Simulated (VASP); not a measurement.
# WSe2 in VASP: single point with LDA

Aim: the single point of WSe2 with LDA.

All numbers are computed with VASP 6.6.1; they aren't measurements. Logs are shortened: lines on timing, memory, paths and dates and some standing lists are left out, and cuts for length are marked.

### Step 1. The cell of the first run

The cell holds a slab with vacuum, 3 atoms: a = 3.214 Å, b = 3.214 Å, c = 24.560 Å, α = 90.00°, β = 90.00°, γ = 120.00°.

### Step 2. Single point, LDA

Contents of INCAR:

```
SYSTEM = WSe2
PREC = Accurate ; ENCUT = 400
EDIFF = 1E-6 ; ISMEAR = 0
SIGMA = 0.04 ; LREAL = .False.
LASPH = .True. ; NELM = 120
ALGO = Normal ; ISIF = 2
LWAVE = .False. ; LCHARG = .False.
LDIPOL = .True. ; IDIPOL = 3
DIPOL = 0.5 0.5 0.373 ; GGA = CA
NBANDS = 20 ; GGA_COMPAT = .False.
NELMDL = -8
```

Contents of KPOINTS:

```
regular mesh
0
Gamma
  12 12 1
  0 0 0
```

Contents of POSCAR:

```
WSe2
1.0
    3.2142828270      0.0000000000      0.0000000000
   -1.6071414135      2.7836505831      0.0000000000
    0.0000000000      0.0000000000     24.5600000000
Se W
2 1
Direct
    0.6666666667      0.3333333333      0.3045734753
    0.6666666667      0.3333333333      0.4412546463
    0.3333333333      0.6666666667      0.3729111300
```

Potentials or basis: VASP PAW LDA potentials, release 64 (Se, W_sv).

Launch:

```
$ cat potpaw_LDA.64/Se/POTCAR potpaw_LDA.64/W_sv/POTCAR > POTCAR
$ mpirun -np 1 vasp_std > vasp.out
```

OUTCAR:

```text
SYSTEM = WSe2
   PREC = Accurate
   ENCUT = 400
   EDIFF = 1E-6
   ISMEAR = 0
   LREAL = .False.
   LASPH = .True.
   NELM = 120
   ISIF = 2
   GGA = CA
   NELMDL = -8

 ion  position               nearest neighbor table
   1  0.667  0.333  0.305-   3 2.50   3 2.50   3 2.50
   2  0.667  0.333  0.441-   3 2.50   3 2.50   3 2.50
   3  0.333  0.667  0.373-   1 2.50   1 2.50   1 2.50   2 2.50   2 2.50   2 2.50

  LATTYP: Found a hexagonal cell.
 ALAT       =     3.2142828270
 C/A-ratio  =     7.6408957525

  Lattice vectors:

 A1 = (   3.2142828270,   0.0000000000,   0.0000000000)
 A2 = (  -1.6071414135,   2.7836505831,   0.0000000000)
 A3 = (   0.0000000000,   0.0000000000,  24.5600000000)

Analysis of symmetry for initial positions (statically):
=====================================================================
 Subroutine PRICEL returns:
 Original cell was already a primitive cell.

 Routine SETGRP: Setting up the symmetry group for a
 hexagonal supercell.

 Subroutine GETGRP returns: Found 12 space group operations
 (whereof  6 operations were pure point group operations)
 out of a pool of 24 trial point group operations.

The static configuration has the point symmetry C_3v.
 The point group associated with its full space group is D_3h.

Analysis of symmetry for dynamics (positions and initial velocities):
=====================================================================
 Subroutine PRICEL returns:
 Original cell was already a primitive cell.

 Routine SETGRP: Setting up the symmetry group for a
 hexagonal supercell.

 Subroutine GETGRP returns: Found 12 space group operations
 (whereof  6 operations were pure point group operations)
 out of a pool of 24 trial point group operations.

The dynamic configuration has the point symmetry C_3v.
 The point group associated with its full space group is D_3h.

 Subroutine INISYM returns: Found 12 space group operations
 (whereof  6 operations are pure point group operations),
 and found     1 'primitive' translations

----------------------------------------------------------------------------------------

                                     Primitive cell

  volume of cell :     219.7491

  direct lattice vectors                    reciprocal lattice vectors
     3.214282827  0.000000000  0.000000000     0.311111391  0.179620245  0.000000000
    -1.607141413  2.783650583  0.000000000     0.000000000  0.359240490  0.000000000
     0.000000000  0.000000000 24.560000000     0.000000000  0.000000000  0.040716612

  length of vectors
     3.214282827  3.214282827 24.560000000     0.359240490  0.359240490  0.040716612

  position of ions in fractional coordinates (direct lattice)
     0.666666667  0.333333333  0.304573475
     0.666666667  0.333333333  0.441254646
     0.333333333  0.666666667  0.372911130

  ion indices of the primitive-cell ions
   primitive index   ion index
                 1           1
                 2           2
                 3           3

----------------------------------------------------------------------------------------

 KPOINTS: regular mesh

Automatic generation of k-mesh.
 Grid dimensions read from file:
 generate k-points for:   12   12    1

 Generating k-lattice:

  Cartesian coordinates                     Fractional coordinates (reciprocal lattice)
     0.025925949  0.014968354  0.000000000     0.083333333  0.000000000  0.000000000
     0.000000000  0.029936708  0.000000000     0.000000000  0.083333333  0.000000000
     0.000000000  0.000000000  0.040716612     0.000000000  0.000000000  1.000000000

  Length of vectors
     0.029936708  0.029936708  0.040716612

  Shift w.r.t. Gamma in fractional coordinates (k-lattice)
     0.000000000  0.000000000  0.000000000

 Subroutine IBZKPT returns following result:
 ===========================================

 Found     19 irreducible k-points:

 Following reciprocal coordinates:
            Coordinates               Weight
  0.000000  0.000000  0.000000      1.000000
  0.083333  0.000000  0.000000      6.000000
  0.166667 -0.000000  0.000000      6.000000
  0.250000 -0.000000  0.000000      6.000000
  0.333333  0.000000  0.000000      6.000000
  0.416667  0.000000  0.000000      6.000000
[... 11 lines left out ...]
  0.333333  0.250000  0.000000     12.000000
  0.333333  0.333333  0.000000      2.000000
   k-points           NKPTS =     19   k-points in BZ     NKDIM =     19   number of bands    NBANDS=     20
   number of dos      NEDOS =    301   number of ions     NIONS =      3
   total plane-waves  NPLWV =  92160
   dimension x,y,z NGX =    24 NGY =   24 NGZ =  160
   dimension x,y,z NGXF=    48 NGYF=   48 NGZF=  320
   ions per type =               2   1
   NGX,Y,Z   is equivalent  to a cutoff of  12.41, 12.41, 10.83 a.u.
   NGXF,Y,Z  is equivalent  to a cutoff of  24.83, 24.83, 21.66 a.u.
 SYSTEM =  WSe2
   PREC   = accura    normal or accurate (medium, high low for compatibility)
   ISTART =      0    job   : 0-new  1-cont  2-samecut
   ICHARG =      2    charge: 1-file 2-atom 10-const
   ISPIN  =      1    spin polarized calculation?
   LNONCOLLINEAR =      F non collinear calculations
   LSORBIT =      F    spin-orbit coupling
   LASPH  =      T    aspherical Exc in radial PAW
   ENCUT  =  400.0 eV  29.40 Ry    5.42 a.u.   5.24  5.24 40.05*2*pi/ulx,y,z
   NELM   =    120;   NELMIN=  2; NELMDL= -8     # of ELM steps
   EDIFF  = 0.1E-05   stopping-criterion for ELM
   LREAL  =      F    real-space projection
   EDIFFG = 0.1E-04   stopping-criterion for IOM
   NSW    =      0    number of steps for IOM
   IBRION =     -1    ionic relax: 0-MD 1-quasi-New 2-CG
   NFREE  =      0    steps in history (QN), initial steepest desc. (CG)
   ISIF   =      2    stress and relaxation
   ISYM   =      2    0-nonsym 1-usesym 2-fastsym
   POTIM  = 0.5000    time-step for ionic-motion
   TEBEG  =    0.0;   TEEND  =   0.0 temperature during run
   PSTRESS=    0.0 pullay stress
   NELECT =      26.0000    total number of electrons
   NUPDOWN=      -1.0000    fix difference up-down
   EMIN   =  10.00;   EMAX   =-10.00  energy-range for DOS
   EFERMI =   0.00;   METHOD = LEGACY
   ISMEAR =     0;   SIGMA  =   0.04  broadening in eV -4-tet -1-fermi 0-gaus
   EFERMI_NEDOS =   21; number of points for ismear=-14 and -15
   IALGO  =     38    algorithm
   IMIX   =      4    mixing-type and parameters
     AMIX     =   0.40;   BMIX     =  1.00
     AMIX_MAG =   1.60;   BMIX_MAG =  1.00
  volume/ion in A,a.u.               =      73.25       494.31
  Fermi-wavevector in a.u.,A,eV,Ry     =   0.803693  1.518760  8.788310  0.645923
  Thomas-Fermi vector in A             =   1.911609
   LORBIT       =      0    0 simple, 1 ext, 2 COOP (PROOUT), +10 PAW based schemes
   GGA     = CA    functional components
   LHFCALC =     F    Hartree Fock is set to
   AEXX    =    0.0000 exact exchange contribution
   IVDW    =     0    specifies the selected vdW correction
   LEPSILON=     F    determine dielectric tensor
   LRPA    =     F    only Hartree local field effects (RPA)
 non-spin polarized calculation
 Gauss-broadening in eV      SIGMA  =   0.04
  energy-cutoff  :      400.00
  volume of cell :      219.75
 maximum number of plane-waves:      4028
 NGX is ok and might be reduce to    24
   NGX = 11   NGY = 11   NGZ = 81

 number of electron      26.0000002 magnetization

 dipolmoment           0.000000      0.000000     -0.001024 electrons x Angstroem

 Free energy of the ion-electron system (eV)
  ---------------------------------------------------
  ext. energy  EPLUGINS =         0.00000000
  ---------------------------------------------------
  free energy    TOTEN  =       -24.11128104 eV

  energy without entropy =      -24.11128104  energy(sigma->0) =      -24.11128104

 E-fermi :  -1.9986     XC(G=0):  -3.4151

 val. band max:       -2.2244193372   @ k =   0.3333   0.3333   0.0000
 cond. band min:      -0.5904833929   @ k =   0.1667   0.1667   0.0000
 fundamental gap:      1.6339359443
 Fermi energy:        -1.9985518650

 k-point     1 :       0.0000    0.0000    0.0000
  band No.  band energies     occupation
      1     -75.6677      2.00000
      2     -40.2440      2.00000
      3     -40.0270      2.00000
      4     -40.0270      2.00000
      5     -17.2974      2.00000
      6     -15.9800      2.00000
[... 12 lines left out ...]
     19       2.7053      0.00000
     20       3.1805      0.00000

 k-point     2 :       0.0833    0.0000    0.0000
  band No.  band energies     occupation
      1     -75.6667      2.00000
      2     -40.2399      2.00000
      3     -40.0480      2.00000
      4     -40.0319      2.00000
      5     -17.1816      2.00000
      6     -15.9215      2.00000
[... 12 lines left out ...]
     19       2.8532      0.00000
     20       3.3725      0.00000

 k-point     3 :       0.1667   -0.0000    0.0000
  band No.  band energies     occupation
      1     -75.6639      2.00000
      2     -40.2288      2.00000
      3     -40.1051      2.00000
      4     -40.0452      2.00000
      5     -16.8488      2.00000
      6     -15.7536      2.00000
[... 12 lines left out ...]
     19       3.2665      0.00000
     20       3.7995      0.00000

 k-point     4 :       0.2500   -0.0000    0.0000
  band No.  band energies     occupation
      1     -75.6601      2.00000
      2     -40.2136      2.00000
      3     -40.1820      2.00000
      4     -40.0633      2.00000
      5     -16.3450      2.00000
      6     -15.5019      2.00000
[... 314 lines left out ...]
 k-point    18 :       0.3333    0.2500    0.0000
  band No.  band energies     occupation
      1     -75.6511      2.00000
      2     -40.2801      2.00000
      3     -40.1881      2.00000
      4     -40.1774      2.00000
      5     -14.7901      2.00000
      6     -14.7336      2.00000
[... 12 lines left out ...]
     19       5.1282      0.00000
     20       6.2604      0.00000

 k-point    19 :       0.3333    0.3333    0.0000
  band No.  band energies     occupation
      1     -75.6506      2.00000
      2     -40.2558      2.00000
      3     -40.2252      2.00000
      4     -40.1754      2.00000
      5     -14.6865      2.00000
      6     -14.6756      2.00000
[... 12 lines left out ...]
     19       4.5256      0.00000
     20       6.4683      0.00000

------------------------ aborting loop because EDIFF is reached ----------------------------------------

 vacuum level on the upper side and lower side of the slab       (xc-potential included)        -0.018         0.002

  FORCE on cell =-STRESS in cart. coord.  units (eV):
  Direction    XX          YY          ZZ          XY          YZ          ZX
  --------------------------------------------------------------------------------------
  -------------------------------------------------------------------------------------
  Total        1.1748068      1.1748068      0.2941012      0.0000000      0.0000000      0.0000000
  in kB        8.5654435      8.5654435      2.1442739      0.0000000      0.0000000      0.0000000
  external PRESSURE =       6.4250537 kB  Pullay stress =       0.0000000 kB

 VOLUME and BASIS-vectors are now :
 -----------------------------------------------------------------------------
  energy-cutoff  :      400.00
  volume of cell :      219.75
      direct lattice vectors                 reciprocal lattice vectors
     3.214282827  0.000000000  0.000000000     0.311111391  0.179620245  0.000000000
    -1.607141413  2.783650583  0.000000000     0.000000000  0.359240490  0.000000000
     0.000000000  0.000000000 24.560000000     0.000000000  0.000000000  0.040716612

 POSITION                                       TOTAL-FORCE (eV/Angst)
 -----------------------------------------------------------------------------------
      1.60714      0.92788      7.48032        -0.000000      0.000000     -0.095740
      1.60714      0.92788     10.83721        -0.000000      0.000000      0.095740
     -0.00000      1.85577      9.15870         0.000000     -0.000000      0.000000
 -----------------------------------------------------------------------------------
    total drift:                               -0.000000      0.000000     -0.119721

  FREE ENERGIE OF THE ION-ELECTRON SYSTEM (eV)
  ---------------------------------------------------
  free  energy   TOTEN  =       -24.1112810433 eV

  energy  without entropy=      -24.1112810433  energy(sigma->0) =      -24.11128104

 vacuum level on the upper side and lower side of the slab         3.089         3.110
```

Wall time 87 s (1 thread of AMD EPYC 7R43 (Zen 3), shared host); peak memory 0.21 GiB.

What came out:

```
Free energy            : -24.1113 eV
Largest force          : 0.096 eV/Å
Band gap on the k mesh : 1.63 eV (least direct gap 1.90 eV)
```

Forces in eV/Å, atoms in the order of the input:
```
Se   0.000  0.000 -0.096
Se   0.000  0.000  0.096
W    0.000  0.000  0.000
```

Caveat: spin-orbit coupling is left out, which moves the levels of the heavy elements.
